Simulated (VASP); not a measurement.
# CoOF6 (R-3) in VASP: notebook

CoOF6 is run at these levels: r2SCAN, r2SCAN+U; tasks: single point.

Everything below comes from runs of VASP 6.6.1. Logs are shortened: lines on timing, memory, paths and dates and some standing lists are left out, and cuts for length are marked.

## (1) The cell of the first run

The structure is trigonal, space group R-3 (No. 148). Conventional cell: a = 5.283 Å, b = 5.283 Å, c = 13.513 Å, α = 90.00°, β = 90.00°, γ = 120.00°. Within 2.6 Å of Co (site symmetry -3) lie 6 F at 1.95 Å. O (site symmetry -3) has 6 F at 1.94 Å within 2.6 Å. F (site symmetry 1) has 1 O at 1.94 Å and 1 Co at 1.95 Å within 2.6 Å.

## (2) Single point, r2SCAN

Input file POSCAR:

```
CoOF6
1.0
    5.2827090000      0.0000000000      0.0000000000
   -2.6413550000      4.5749650000      0.0000000000
   -2.6413550000      1.5249880000      4.5043840000
Co O F
1 1 6
Direct
    0.0000000000      0.0000000000      0.0000000000
    0.5000000000      0.5000000000      0.5000000000
    0.1680000000      0.2490000000      0.2520000000
    0.7510000000      0.6670000000      0.2520000000
    0.3330000000      0.8320000000      0.2520000000
    0.8320000000      0.7510000000      0.7480000000
    0.2490000000      0.3330000000      0.7480000000
    0.6670000000      0.1680000000      0.7480000000
```

Input file INCAR.step1:

```
ALGO = Normal
EDIFF = 1E-4
ENCUT = 520
GGA = PE
ISMEAR = 0
LASPH = True
LCHARG = False
LREAL = False
LWAVE = True
NBANDS = 38
NELM = 60
PREC = Accurate
SIGMA = 0.0118
```

Input file INCAR.step2:

```
ALGO = Normal
EDIFF = 1E-7
ENCUT = 520
ISIF = 2
ISMEAR = 0
ISTART = 1
LASPH = True
LCHARG = False
LMIXTAU = True
LREAL = False
LWAVE = False
METAGGA = R2SCAN
NBANDS = 38
NELM = 60
PREC = Accurate
SIGMA = 0.0118
```

Input file KPOINTS:

```
k-points
0
Gamma
  4 4 4
```

Potentials or basis: VASP PAW PBE potentials, release 64 (Co, O, F).

The run is started by

```console
$ cat potpaw_PBE.64/Co/POTCAR potpaw_PBE.64/O/POTCAR potpaw_PBE.64/F/POTCAR > POTCAR
$ cp INCAR.step1 INCAR
$ mpirun -np 1 vasp_std > vasp.out
$ cp INCAR.step2 INCAR
$ mpirun -np 1 vasp_std > vasp.out
```

OUTCAR:

```text
EDIFF = 1E-7
   ENCUT = 520
   ISIF = 2
   ISMEAR = 0
   ISTART = 1
   LASPH = True
   LREAL = False
   METAGGA = R2SCAN
   NELM = 60
   PREC = Accurate

 ion  position               nearest neighbor table
   1  0.000  0.000  0.000-   5 1.95   8 1.95   7 1.95   4 1.95   3 1.95   6 1.95
   2  0.500  0.500  0.500-
   3  0.168  0.249  0.252-   1 1.95
   4  0.751  0.667  0.252-   1 1.95
   5  0.333  0.832  0.252-   1 1.95
   6  0.832  0.751  0.748-   1 1.95
   7  0.249  0.333  0.748-   1 1.95
   8  0.667  0.168  0.748-   1 1.95

  LATTYP: Found a trigonal (rhomboedric) cell.
 ALAT       =     5.4398363813
 COS(alpha) =     0.5284667516

  Lattice vectors:

 A1 = (  -2.6413550000,   1.5249880000,   4.5043840000)
 A2 = (  -0.0000000000,  -3.0499770000,   4.5043840000)
 A3 = (   2.6413540000,   1.5249880000,   4.5043840000)

Analysis of symmetry for initial positions (statically):
=====================================================================
 Subroutine PRICEL returns:
 Original cell was already a primitive cell.

 Routine SETGRP: Setting up the symmetry group for a
 trigonal (rhombohedral) supercell.

 Subroutine GETGRP returns: Found  6 space group operations
 (whereof  6 operations were pure point group operations)
 out of a pool of 12 trial point group operations.

The static configuration has the point symmetry S_6 .

Analysis of symmetry for dynamics (positions and initial velocities):
=====================================================================
 Subroutine PRICEL returns:
 Original cell was already a primitive cell.

 Routine SETGRP: Setting up the symmetry group for a
 trigonal (rhombohedral) supercell.

 Subroutine GETGRP returns: Found  6 space group operations
 (whereof  6 operations were pure point group operations)
 out of a pool of 12 trial point group operations.

The dynamic configuration has the point symmetry S_6 .

 Subroutine INISYM returns: Found  6 space group operations
 (whereof  6 operations are pure point group operations),
 and found     1 'primitive' translations

----------------------------------------------------------------------------------------

                                     Primitive cell

  volume of cell :     108.8629

  direct lattice vectors                    reciprocal lattice vectors
     5.282709000  0.000000000  0.000000000     0.189296817  0.109290474  0.074002002
    -2.641355000  4.574965000  0.000000000     0.000000000  0.218580907 -0.074001964
    -2.641355000  1.524988000  4.504384000     0.000000000  0.000000000  0.222005939

  length of vectors
     5.282709000  5.282713411  5.439836381     0.230768258  0.230768073  0.222005939

  position of ions in fractional coordinates (direct lattice)
     0.000000000  0.000000000  0.000000000
     0.500000000  0.500000000  0.500000000
     0.168000000  0.249000000  0.252000000
     0.751000000  0.667000000  0.252000000
     0.333000000  0.832000000  0.252000000
     0.832000000  0.751000000  0.748000000
     0.249000000  0.333000000  0.748000000
     0.667000000  0.168000000  0.748000000

  ion indices of the primitive-cell ions
   primitive index   ion index
                 1           1
                 2           2
                 3           3
                 4           4
                 5           5
                 6           6
                 7           7
                 8           8

----------------------------------------------------------------------------------------

 KPOINTS: k-points

Automatic generation of k-mesh.
 Grid dimensions read from file:
 generate k-points for:    4    4    4

 Generating k-lattice:

  Cartesian coordinates                     Fractional coordinates (reciprocal lattice)
     0.047324204  0.027322619  0.018500500     0.250000000  0.000000000  0.000000000
     0.000000000  0.054645227 -0.018500491     0.000000000  0.250000000  0.000000000
     0.000000000  0.000000000  0.055501485     0.000000000  0.000000000  0.250000000

  Length of vectors
     0.057692065  0.057692018  0.055501485

  Shift w.r.t. Gamma in fractional coordinates (k-lattice)
     0.000000000  0.000000000  0.000000000

 Subroutine IBZKPT returns following result:
 ===========================================

 Found     14 irreducible k-points:

 Following reciprocal coordinates:
            Coordinates               Weight
  0.000000  0.000000  0.000000      1.000000
  0.250000  0.000000  0.000000      6.000000
  0.500000  0.000000  0.000000      3.000000
  0.250000  0.250000  0.000000      6.000000
  0.500000  0.250000  0.000000      6.000000
  0.250000  0.500000  0.000000      6.000000
 -0.250000  0.250000 -0.000000      6.000000
  0.500000  0.500000  0.000000      3.000000
  0.000000  0.000000  0.250000      2.000000
  0.250000  0.000000  0.250000      6.000000
  0.500000  0.000000  0.250000      6.000000
  0.250000  0.500000  0.250000      6.000000
  0.250000 -0.250000  0.250000      6.000000
  0.000000  0.000000  0.500000      1.000000
   k-points           NKPTS =     14   k-points in BZ     NKDIM =     14   number of bands    NBANDS=     38
   number of dos      NEDOS =    301   number of ions     NIONS =      8
   total plane-waves  NPLWV =  64000
   dimension x,y,z NGX =    40 NGY =   40 NGZ =   40
   dimension x,y,z NGXF=    80 NGYF=   80 NGZF=   80
   ions per type =               1   1   6
   NGX,Y,Z   is equivalent  to a cutoff of  12.59, 12.59, 12.22 a.u.
   NGXF,Y,Z  is equivalent  to a cutoff of  25.18, 25.18, 24.45 a.u.
 SYSTEM =  unknown system
   PREC   = accura    normal or accurate (medium, high low for compatibility)
   ISTART =      1    job   : 0-new  1-cont  2-samecut
   ICHARG =      0    charge: 1-file 2-atom 10-const
   ISPIN  =      1    spin polarized calculation?
   LNONCOLLINEAR =      F non collinear calculations
   LSORBIT =      F    spin-orbit coupling
   LASPH  =      T    aspherical Exc in radial PAW
   ENCUT  =  520.0 eV  38.22 Ry    6.18 a.u.   9.82  9.82 10.11*2*pi/ulx,y,z
   NELM   =     60;   NELMIN=  2; NELMDL=  0     # of ELM steps
   EDIFF  = 0.1E-06   stopping-criterion for ELM
   LREAL  =      F    real-space projection
   EDIFFG = 0.1E-05   stopping-criterion for IOM
   NSW    =      0    number of steps for IOM
   IBRION =     -1    ionic relax: 0-MD 1-quasi-New 2-CG
   NFREE  =      0    steps in history (QN), initial steepest desc. (CG)
   ISIF   =      2    stress and relaxation
   ISYM   =      2    0-nonsym 1-usesym 2-fastsym
   POTIM  = 0.5000    time-step for ionic-motion
   TEBEG  =    0.0;   TEEND  =   0.0 temperature during run
   PSTRESS=    0.0 pullay stress
   NELECT =      57.0000    total number of electrons
   NUPDOWN=      -1.0000    fix difference up-down
   EMIN   =  10.00;   EMAX   =-10.00  energy-range for DOS
   EFERMI =   0.00;   METHOD = LEGACY
   ISMEAR =     0;   SIGMA  =   0.01  broadening in eV -4-tet -1-fermi 0-gaus
   EFERMI_NEDOS =   21; number of points for ismear=-14 and -15
   IALGO  =     38    algorithm
   IMIX   =      4    mixing-type and parameters
     AMIX     =   0.40;   BMIX     =  1.00
     AMIX_MAG =   1.60;   BMIX_MAG =  1.00
  volume/ion in A,a.u.               =      13.61        91.83
  Fermi-wavevector in a.u.,A,eV,Ry     =   1.319491  2.493477 23.688518  1.741057
  Thomas-Fermi vector in A             =   2.449385
   LORBIT       =      0    0 simple, 1 ext, 2 COOP (PROOUT), +10 PAW based schemes
   METAGGA = R2SCAN    functional components
   LHFCALC =     F    Hartree Fock is set to
   AEXX    =    0.0000 exact exchange contribution
   IVDW    =     0    specifies the selected vdW correction
   LEPSILON=     F    determine dielectric tensor
   LRPA    =     F    only Hartree local field effects (RPA)
 non-spin polarized calculation
 Gauss-broadening in eV      SIGMA  =   0.01
  energy-cutoff  :      520.00
  volume of cell :      108.86
 maximum number of plane-waves:      2956
   NGX = 19   NGY = 19   NGZ = 21

 number of electron      56.9999985 magnetization

 Free energy of the ion-electron system (eV)
  ---------------------------------------------------
  ext. energy  EPLUGINS =         0.00000000
  ---------------------------------------------------
  free energy    TOTEN  =       -40.99830696 eV

  energy without entropy =      -40.99743693  energy(sigma->0) =      -40.99787195

 E-fermi :  -3.3733     XC(G=0):  -9.1971

 val. band max:       -3.3751668504   @ k =   0.2500   0.0000   0.0000
 cond. band min:      -3.3464300801   @ k =   0.0000   0.0000   0.2500
 fundamental gap:      0.0287367702
 Fermi energy:        -3.3733101567

 k-point     1 :       0.0000    0.0000    0.0000
  band No.  band energies     occupation
      1     -26.5689      2.00000
      2     -25.5450      2.00000
      3     -25.5292      2.00000
      4     -25.5292      2.00000
      5     -25.3803      2.00000
      6     -25.3803      2.00000
[... 30 lines left out ...]
     37      12.3256      0.00000
     38      12.4575      0.00000

 k-point     2 :       0.2500    0.0000    0.0000
  band No.  band energies     occupation
      1     -26.4645      2.00000
      2     -25.6770      2.00000
      3     -25.5295      2.00000
      4     -25.5192      2.00000
      5     -25.3990      2.00000
      6     -25.3910      2.00000
[... 30 lines left out ...]
     37      11.9374      0.00000
     38      12.1887      0.00000

 k-point     3 :       0.5000    0.0000    0.0000
  band No.  band energies     occupation
      1     -26.3013      2.00000
      2     -25.8797      2.00000
      3     -25.5180      2.00000
      4     -25.4970      2.00000
      5     -25.4257      2.00000
      6     -25.4030      2.00000
[... 30 lines left out ...]
     37      11.6413      0.00000
[... 371 lines left out ...]
 k-point    13 :       0.2500   -0.2500    0.2500
  band No.  band energies     occupation
      1     -26.3118      2.00000
      2     -25.7993      2.00000
      3     -25.5469      2.00000
      4     -25.5353      2.00000
      5     -25.4560      2.00000
      6     -25.3810      2.00000
[... 30 lines left out ...]
     37      11.3840      0.00000
     38      11.5951      0.00000

 k-point    14 :       0.0000    0.0000    0.5000
  band No.  band energies     occupation
      1     -26.3152      2.00000
      2     -25.8815      2.00000
      3     -25.5057      2.00000
      4     -25.5057      2.00000
      5     -25.4077      2.00000
      6     -25.4077      2.00000
[... 30 lines left out ...]
     37      12.0211      0.00000
     38      12.0211      0.00000

------------------------ aborting loop because EDIFF is reached ----------------------------------------

  FORCE on cell =-STRESS in cart. coord.  units (eV):
  Direction    XX          YY          ZZ          XY          YZ          ZX
  --------------------------------------------------------------------------------------
  -------------------------------------------------------------------------------------
  Total       -9.2692371     -9.2692566    -10.2505459      0.0000986      0.0000008      0.0000008
  in kB     -136.4189506   -136.4192371   -150.8612516      0.0014507      0.0000112      0.0000112
  external PRESSURE =    -141.2331464 kB  Pullay stress =       0.0000000 kB

 VOLUME and BASIS-vectors are now :
 -----------------------------------------------------------------------------
  energy-cutoff  :      520.00
  volume of cell :      108.86
      direct lattice vectors                 reciprocal lattice vectors
     5.282709000  0.000000000  0.000000000     0.189296817  0.109290474  0.074002002
    -2.641355000  4.574965000  0.000000000     0.000000000  0.218580907 -0.074001964
    -2.641355000  1.524988000  4.504384000     0.000000000  0.000000000  0.222005939

 POSITION                                       TOTAL-FORCE (eV/Angst)
 -----------------------------------------------------------------------------------
      0.00000      0.00000      0.00000         0.000000      0.000000      0.000000
     -0.00000      3.04998      2.25219         0.000000     -0.000000      0.000000
     -0.43582      1.52346      1.13510         0.171941     -1.008895     -0.784496
      1.53991      3.43580      1.13510         0.787758      0.653353     -0.784496
     -1.10409      4.19067      1.13510        -0.959698      0.355543     -0.784496
      0.43582      4.57649      3.36928        -0.171941      1.008895      0.784496
     -1.53991      2.66415      3.36928        -0.787758     -0.653353      0.784496
      1.10409      1.90929      3.36928         0.959698     -0.355543      0.784496
 -----------------------------------------------------------------------------------
    total drift:                                0.000000     -0.000000     -0.000000

  FREE ENERGIE OF THE ION-ELECTRON SYSTEM (eV)
  ---------------------------------------------------
  free  energy   TOTEN  =       -40.9983069635 eV

  energy  without entropy=      -40.9974369282  energy(sigma->0) =      -40.99787195
```

Run time: 4.6 min. Hardware: 1 thread of Intel Xeon Platinum 8259CL at 2.50GHz (Skylake/Cascade Lake), shared host; peak memory 0.28 GiB.

What came out:

```yaml
Free_energy: -40.9983 eV
Pressure: -14.1 GPa
Largest_force: 1.290 eV/Å
Band_gap_on_the_k_mesh: zero (an odd number of electrons rules out a gap without spin polarisation)
```

Forces in eV/Å, atoms in the order of the input:
```
Co   0.000  0.000  0.000
O    0.000  0.000  0.000
F    0.172 -1.009 -0.784
F    0.788  0.653 -0.784
F   -0.960  0.356 -0.784
F   -0.172  1.009  0.784
F   -0.788 -0.653  0.784
F    0.960 -0.356  0.784
```

Stress tensor (GPa, compression positive):
```
-13.64   0.00   0.00
  0.00 -13.64   0.00
  0.00   0.00 -15.09
```

Caveat: the k points lie up to 0.36 Å⁻¹ apart, too coarse for converged energies and pressures of a metal; the PAW data sets were made with another functional, which shifts forces and pressure a little; an odd number of electrons without spin polarisation forces a metal; a magnetic or distorted state may lie lower; the run has no spin polarisation; semilocal functionals often make such compounds metallic where correlation or magnetic order opens a gap, which also shifts bond lengths. Spin polarisation is off, so any magnetic state and its effect on volume and gap are missing.

(Continued in part 2 of 3.)

The gap in the log of VASP goes by the Fermi energy; the results here count the filled bands.